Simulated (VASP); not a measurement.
## Zr3Si2: single point with PBEsol

The system is Zr3Si2.

```
CELL_PARAMETERS angstrom
7.06558 0.00000 0.00000
0.00000 7.06558 0.00000
0.00000 0.00000 3.64449
ATOMIC_POSITIONS crystal
Zr 0.17448 0.67448 0.50000
Zr 0.82552 0.32552 0.50000
Zr 0.32552 0.17448 0.50000
Zr 0.67448 0.82552 0.50000
Zr 0.00000 0.00000 0.97119
Zr 0.50000 0.50000 0.02881
Si 0.62239 0.12239 0.00000
Si 0.37761 0.87761 0.00000
Si 0.87761 0.62239 0.00000
Si 0.12239 0.37761 0.00000
```

This cell differs from its parent crystal: atoms displaced along a vibrational mode.

| Property | Result |
| --- | --- |
| Program | VASP 6.6.1 |
| Task | single point |
| Functional | PBEsol |
| Potentials or basis | VASP PAW PBE potentials, release 64 (Zr_sv, Si) |
| Cutoff | 520 eV |
| k mesh | 6 × 6 × 12 |
| Occupations | gaussian, width 0.15 eV |
| Spin | no spin polarisation |

```yaml
Pressure: 0.2 GPa
Largest_force: 0.589 eV/Å
Band_gap_on_the_k_mesh: zero (bands 44 and 45 overlap by 1.23 eV)
```

Forces on the atoms (eV/Å):
```
Zr  -0.007 -0.007  0.000
Zr   0.007  0.007  0.000
Zr   0.007 -0.007  0.000
Zr  -0.007  0.007  0.000
Zr   0.000  0.000  0.589
Zr   0.000  0.000 -0.589
Si  -0.002 -0.002  0.000
Si   0.002  0.002  0.000
Si   0.002 -0.002  0.000
Si  -0.002  0.002  0.000
```

Stress tensor (GPa, compression positive):
```
0.17 0.00 0.00
0.00 0.17 0.00
0.00 0.00 0.39
```

Levels at points of the mesh, in eV from the Fermi level:
| k point | band 42 | band 43 | band 44 | band 45 | band 46 | band 47 |
| --- | --- | --- | --- | --- | --- | --- |
| (0.00, 0.00, 0.00) | -0.57 | -0.29 | 0.01 | 0.88 | 1.10 | 1.32 |
| (0.50, 0.00, 0.00) | -0.24 | 0.34 | 0.34 | 0.82 | 0.82 | 1.49 |
| (0.50, 0.50, 0.00) | -0.33 | -0.03 | -0.03 | 0.08 | 0.08 | 1.26 |
| (0.00, 0.00, 0.50) | -0.23 | 0.07 | 0.07 | 0.30 | 0.43 | 0.69 |
| (0.50, 0.00, 0.50) | -0.94 | -0.53 | -0.53 | 0.21 | 0.21 | 1.80 |
| (0.50, 0.50, 0.50) | -0.70 | -0.68 | -0.68 | -0.65 | -0.65 | 1.91 |

Wall time 26 min on 1 thread of Intel(R) Xeon(R) Platinum 8375C CPU @ 2.90GHz (Ice Lake), on a shared host, peak memory 0.6 GiB.

Caveat: the cell differs from its parent crystal (atoms displaced along a vibrational mode); the PAW data sets were made with another functional, which shifts forces and pressure a little.
